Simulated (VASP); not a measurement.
Runs of VASP 6.6.1 on PbO2. The structure is that of space group Fm-3m (No. 225), or close to it. The cells are those of the table. 

```csv
task,cell,gap on the mesh (eV),pressure (GPa)
single point,"a = 3.666 Å, angles 60.0°, 3 atoms",none,10.5
relaxation of cell and atoms,"relaxed to 20 GPa from a = 3.635 Å, angles 60.0°, 3 atoms",none,20.0
relaxation of cell and atoms,"relaxed to 10 GPa from a = 3.635 Å, angles 60.0°, 3 atoms",none,10.0
single point,"a = 3.616 Å, angles 60.0°, 3 atoms",none,(a)
```

Alike in all rows: level LDA; potentials or basis VASP PAW LDA potentials, release 64 (Pb_d, O); no spin polarisation; k mesh 6 × 6 × 6; cutoff (eV) 600; smearing fermi-dirac 0.05 eV.

Problem. Fill in the values left out.

Solution. (a) 20.6.

Caveats: spin-orbit coupling is left out, which moves the levels of the heavy elements; the cell stands under pressure (at least some runs); the cell is relaxed towards a set pressure, so the run minimises the enthalpy, not the energy (at least some runs).

A k mesh can miss the band edges, and the runs leave out spin-orbit coupling on Pb.

A gap of «none» marks levels without a gap at the run's occupations.

Wall times with 3 atoms in the input: LDA single point (2 runs), 18 to 20 s each; LDA cell relaxation (2 runs), 24 to 31 s each. They ran on one MPI rank of Intel Xeon (Emerald Rapids) or Intel Xeon 8481C. Launch command: `mpirun -np 1 vasp_std > vasp.out`. The times give a sense of scale, and aren't a controlled comparison. The hosts were shared, so the times are rough.
